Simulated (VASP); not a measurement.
# Si12NO22 (a cell with a defect) in VASP: notebook, part 2 of 2

VASP 6.6.1.

### Step 3. Single point, PBE+D3(BJ)

Contents of INCAR:

```
  PREC = Accurate
  ENCUT = 520
  EDIFF = 1E-6
  ISMEAR = 0
  SIGMA = 0.05
  LREAL = Auto
  LASPH = T
  NELM = 60
  ALGO = Normal
  ISIF = 2
  LWAVE = F
  LCHARG = F
  GGA = PE
  IVDW = 12
  NELECT = 184.0
  NBANDS = 116
```

Contents of KPOINTS:

```
Automatic mesh
0
Gamma
  2 2 2
```

Contents of POSCAR:

```
Si12NO22
1.0
   -2.4457500000      4.2361630000      5.3885000000
    4.8915000000      0.0000000000      5.3885000000
    4.8915000000      8.4723270000      0.0000000000
Si O N
12 22 1
Direct
    0.0983268491      0.5639165258      0.9473726836
    0.4023175547      0.9228773418      0.0393655735
    0.0122894608     -0.0172291069      0.2738975986
    0.0869780200      0.5550682028      0.4453443930
    0.3581785361      1.0943992516      0.5041171471
    0.0037218794     -0.0020392214      0.7822084694
    0.6184156291      0.0655893444      0.1895019883
    0.9001336487      0.4140403708      0.2737697059
    0.5286415074      0.3766669988      0.5016234265
    0.5913137712      0.0992439660      0.7240705615
    0.8990588811      0.4372802808      0.7824564031
    0.5042267233      0.5005116853      0.0081271730
    0.3222870379      0.4550769370      0.9728886083
    0.9278278546      0.4815215561      0.0960868542
    0.9334090216      0.1734710521      0.3472009963
    0.1849636816      0.0372852070      0.1226238703
    0.5827872513      0.9664784409      0.0781635379
    0.6050696801      0.3039636511      0.1234819572
    0.3129043837      0.3933224779      0.4679881472
    0.9244186115      0.5011663949      0.6007141444
    0.9178127195      0.1973862977      0.8493486955
    0.5675699398      1.1098743114      0.5459604109
    0.5456273983      0.3511465950      0.6686454173
    0.8275401366      0.9446192994      0.2366901056
    0.4344340017      0.0478809167      0.3437197195
    0.6643604957      0.5034388443      0.3619683199
    0.0544350835      0.4935541213      0.3136857481
    0.1055075228      0.7839478956      0.3937485413
    0.8105551182      0.9788360131      0.7361482099
    0.4174326709      0.0165297109      0.8588527314
    0.4186353725      0.6839683848      0.0890695652
    0.6762039170      0.5589405934      0.8550268282
    0.0763639263      0.5027658844      0.8087131815
    0.0502135914      0.8046083199      0.9218191837
    0.1933721227      0.0014598554      0.6338199023
```

Potentials or basis: VASP PAW PBE potentials, release 64 (Si, O, N).

Run with:

```sh
$ cat potpaw_PBE.64/Si/POTCAR potpaw_PBE.64/O/POTCAR potpaw_PBE.64/N/POTCAR > POTCAR
$ mpirun -np 1 vasp_std > vasp.out
```

Wall time 27 min (1 thread of Intel Xeon 8481C, shared host); peak memory 0.64 GiB.

The run converged. Its results:

```yaml
Free_energy: -281.0135 eV
Largest_force: 0.089 eV/Å
Dispersion_energy_per_atom: -0.147 eV
```

Forces in eV/Å, atoms in the order of the input:
```
Si  -0.012  0.006 -0.018
Si   0.004 -0.024  0.008
Si   0.006  0.021 -0.008
Si  -0.027  0.009  0.013
Si   0.006  0.032 -0.083
Si  -0.029 -0.016  0.011
Si  -0.011  0.025 -0.027
Si   0.029 -0.026  0.009
Si   0.018 -0.062  0.003
Si  -0.024 -0.010 -0.013
Si  -0.001 -0.038 -0.004
Si   0.012  0.023 -0.002
O    0.004  0.004 -0.002
O   -0.013 -0.007  0.017
O   -0.001 -0.005 -0.008
O    0.002  0.005  0.002
O    0.004 -0.009 -0.006
O   -0.003 -0.015  0.008
O    0.023 -0.010 -0.003
O    0.007  0.020 -0.007
O   -0.015 -0.006 -0.013
O   -0.006 -0.003 -0.009
O    0.051  0.061  0.026
O    0.000  0.009  0.008
O   -0.028 -0.018  0.028
O   -0.017 -0.009  0.045
O    0.006 -0.005 -0.010
O    0.007 -0.013  0.017
O   -0.011  0.043  0.023
O    0.004  0.008 -0.024
O   -0.008 -0.001 -0.005
O   -0.003  0.004  0.001
O    0.007 -0.005  0.019
O   -0.002 -0.003  0.000
N    0.021  0.012  0.007
```

Levels at points of the mesh, in eV from the Fermi level:
| k point | band 90 | band 91 | band 92 | band 93 | band 94 | band 95 |
| --- | --- | --- | --- | --- | --- | --- |
| (0.00, 0.00, 0.00) | -1.74 | -0.50 | -0.22 | 3.28 | 5.07 | 5.70 |
| (0.50, 0.00, 0.00) | -1.62 | -0.52 | -0.25 | 3.92 | 5.11 | 5.43 |
| (0.00, 0.50, 0.00) | -1.59 | -0.52 | -0.22 | 3.89 | 4.98 | 5.55 |
| (0.50, 0.50, 0.00) | -1.58 | -0.53 | -0.26 | 4.13 | 5.20 | 5.48 |
| (0.00, 0.00, 0.50) | -1.78 | -0.52 | -0.24 | 3.60 | 4.94 | 5.26 |
| (0.50, 0.00, 0.50) | -1.61 | -0.51 | -0.27 | 3.96 | 5.19 | 5.36 |
| (0.00, 0.50, 0.50) | -1.60 | -0.53 | -0.24 | 3.94 | 5.07 | 5.49 |
| (0.50, 0.50, 0.50) | -1.58 | -0.52 | -0.26 | 4.11 | 5.11 | 5.33 |

Caveat: the k points lie up to 0.47 Å⁻¹ apart; the cell carries a net charge on a neutralising background, which shifts energy and pressure; the cell is charged against a uniform background, so pressure and absolute levels hang on convention.

### Step 4. Single point, PBE+D3(BJ)

Contents of INCAR:

```
PREC     = Accurate       # precision mode
ENCUT    = 520            # plane-wave cutoff, eV
EDIFF    = 1E-6           # SCF threshold, eV
ISMEAR   = 0              # smearing method
SIGMA    = 0.05           # smearing width, eV
LREAL    = Auto         
LASPH    = T              # aspherical terms in the spheres
NELM     = 100            # most SCF steps
ALGO     = Normal         # electronic algorithm
ISIF     = 2              # what is computed and relaxed
LWAVE    = F              # write WAVECAR
LCHARG   = F              # write CHGCAR
GGA      = PE             # functional
IVDW     = 12             # dispersion correction
NELECT   = 184.0        
NBANDS   = 116            # bands
```

Contents of KPOINTS:

```
regular mesh
0
Gamma
  2 2 2
```

Contents of POSCAR:

```
Si12NO22
1.0
   -2.4457500000      4.2361630000      5.3885000000
    4.8915000000      0.0000000000      5.3885000000
    4.8915000000      8.4723270000      0.0000000000
Si O N
12 22 1
Direct
    0.0876875138      0.5588189352      0.9567439263
    0.4125474667      0.9400413799      0.0248387115
    0.0279403556      0.0027130730      0.2675046772
    0.1042070388      0.5565191373      0.4466247582
    0.4717365083      0.8882369537      0.5022509468
   -0.1387738544     -0.0131346545      0.8734492504
    0.6456635569      0.0758398299      0.1749729360
    0.8912740241      0.4267694017      0.2898715968
    0.4820901285      0.5047594586      0.5234764469
    0.5793953718      0.0780131835      0.6984417343
    0.8937573710      0.4398247019      0.7793843526
    0.4980955485      0.5139499187      0.0088864685
    0.3137683219      0.4724950167      0.9766438718
    0.9187851143      0.4889953441      0.1090679684
    0.9192573537      0.1828898116      0.3500822160
    0.2289771684      0.0551287980      0.1354734527
    0.6353242164      0.9894331372      0.0307177782
    0.5853184267      0.3147548776      0.1290446813
    0.3233309135      0.4360254936      0.4746975119
    0.9274044940      0.5081820329      0.5996956204
    0.9079691978      0.1975505201      0.8444075021
    0.5605679462      1.0096215314      0.5633303350
    0.5744683526      0.3117866348      0.6476282632
    0.8744115781      0.9806118979      0.1852605578
    0.4865644064     -0.0108906568      0.3252903086
    0.6714272320      0.5406811470      0.3717768215
    0.0711784631      0.4838958618      0.3186636243
    0.0837437010      0.7981473633      0.3909034711
    0.7911422754      0.9552943952      0.7450805859
    0.4023490688      0.0275997110      0.8523306243
    0.4340736034      0.7016058992      0.0847740487
    0.6711463698      0.5587617679      0.8548116215
    0.0665444503      0.4828195657      0.8264078879
    0.0389797304      0.8047302074      0.9211742545
    0.3782463556     -0.2994717430      0.5993907912
```

Run with:

```sh
$ cat potpaw_PBE.64/Si/POTCAR potpaw_PBE.64/O/POTCAR potpaw_PBE.64/N/POTCAR > POTCAR
$ mpirun -np 1 vasp_std > vasp.out
```

Run time: 28 min. Hardware: 1 thread of Intel Xeon 8481C, shared host; peak memory 0.65 GiB.

The run converged. Its results:

| Item | Value |
| --- | --- |
| Free energy | -281.6978 eV |
| Largest force | 0.058 eV/Å |
| Dispersion energy per atom | -0.147 eV |

Forces in eV/Å, atoms in the order of the input:
```
Si  -0.036  0.004  0.025
Si   0.030  0.024  0.011
Si  -0.012  0.016  0.011
Si   0.005 -0.013  0.001
Si   0.008 -0.007 -0.003
Si   0.009  0.036  0.026
Si   0.002 -0.017 -0.022
Si   0.002 -0.016 -0.008
Si   0.038  0.016  0.029
Si  -0.038 -0.042 -0.015
Si  -0.018 -0.007 -0.008
Si   0.018  0.028 -0.015
O    0.018  0.002  0.003
O    0.004  0.001  0.001
O    0.014 -0.005  0.007
O    0.018  0.001 -0.014
O   -0.004 -0.009 -0.004
O   -0.004 -0.027  0.007
O   -0.006  0.012  0.003
O   -0.014 -0.002  0.010
O    0.026 -0.019  0.011
O    0.012  0.015 -0.008
O    0.004 -0.012  0.015
O   -0.006  0.018  0.017
O   -0.008  0.004  0.003
O    0.012  0.009 -0.005
O    0.009 -0.007 -0.005
O   -0.020  0.003 -0.019
O   -0.004 -0.020 -0.013
O   -0.012 -0.013  0.016
O   -0.016 -0.005 -0.004
O   -0.002  0.006  0.005
O    0.009 -0.001 -0.005
O   -0.023  0.016 -0.019
N   -0.014  0.007 -0.033
```

Levels at points of the mesh, in eV from the Fermi level:
```
           k point  band 89  band 90  band 91  band 92  band 93  band 94  band 95  band 96
(0.00, 0.00, 0.00)    -1.74    -1.68    -0.97    -0.37     3.41     4.75     5.05     6.11
(0.50, 0.00, 0.00)    -1.72    -1.65    -0.97    -0.37     4.11     4.74     5.07     5.65
(0.00, 0.50, 0.00)    -1.72    -1.63    -0.94    -0.32     4.06     4.73     5.26     5.68
(0.50, 0.50, 0.00)    -1.74    -1.62    -0.97    -0.32     4.30     4.80     5.21     5.95
(0.00, 0.00, 0.50)    -1.79    -1.64    -0.99    -0.38     3.97     4.33     4.81     6.11
(0.50, 0.00, 0.50)    -1.76    -1.64    -0.95    -0.37     4.22     4.78     4.91     5.88
(0.00, 0.50, 0.50)    -1.72    -1.68    -0.99    -0.32     4.30     4.71     4.88     5.98
(0.50, 0.50, 0.50)    -1.74    -1.64    -0.94    -0.31     4.31     4.80     5.18     5.87
```

Caveat: the k points lie up to 0.47 Å⁻¹ apart; the cell carries a net charge on a neutralising background, which shifts energy and pressure; the cell is charged against a uniform background, so pressure and absolute levels hang on convention.
